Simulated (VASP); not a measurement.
Input of a VASP 6.6.1 run:

POSCAR

```
BeS
1.0
   -0.0875525199      2.4441259597      2.4441259597
    2.4441259597     -0.0875525199      2.4441259597
    2.4441259597      2.4441259597     -0.0875525199
Be S
1 1
Direct
   -0.0014477781     -0.0014477781     -0.0014477781
    0.2514477781      0.2514477781      0.2514477781
```

The input INCAR.step1:

```
  ALGO = Normal
  EDIFF = 1E-5
  ENCUT = 520
  GGA = PE
  ISIF = 2
  ISMEAR = 0
  LASPH = True
  LCHARG = False
  LREAL = False
  LWAVE = True
  NBANDS = 11
  NELM = 100
  PREC = Accurate
  SIGMA = 0.01
```

INCAR.step2

```
  ALGO = Normal
  EDIFF = 1E-6
  ENCUT = 520
  GGA = PE
  HFSCREEN = 0.2079
  ISIF = 2
  ISMEAR = 0
  ISTART = 1
  LASPH = True
  LCHARG = False
  LHFCALC = True
  LREAL = False
  LWAVE = False
  NBANDS = 11
  NELM = 100
  PREC = Accurate
  PRECFOCK = Normal
  SIGMA = 0.01
```

The input KPOINTS:

```
k-points
0
Gamma
  6 6 6
```

Potentials or basis: VASP PAW PBE potentials, release 64 (Be, S).

Command:

```bash
$ cat potpaw_PBE.64/Be/POTCAR potpaw_PBE.64/S/POTCAR > POTCAR
$ cp INCAR.step1 INCAR
$ mpirun -np 1 vasp_std > vasp.out
$ cp INCAR.step2 INCAR
$ mpirun -np 1 vasp_std > vasp.out
```

Task: Estimate the band gap on the k mesh.

Result: 3.99 eV (least direct gap 5.96 eV).

Task: Predict the pressure.

Result: -6.3 GPa.

Stress tensor (GPa, compression positive):
```
-6.30  2.67  2.67
 2.67 -6.30  2.67
 2.67  2.67 -6.30
```

Caveat: the cell differs from its parent crystal (epitaxial 111 strain +4.0%); the cell stands under tension; the PAW data sets were made with another functional, which shifts forces and pressure a little. A k mesh can miss the band edges.

Run time: a run of the HSE06 single point behind this (2 atoms in its input) took 15 min on one MPI rank of AMD EPYC 7R13 (Zen 3). The host was shared with other jobs, which can slow a run.
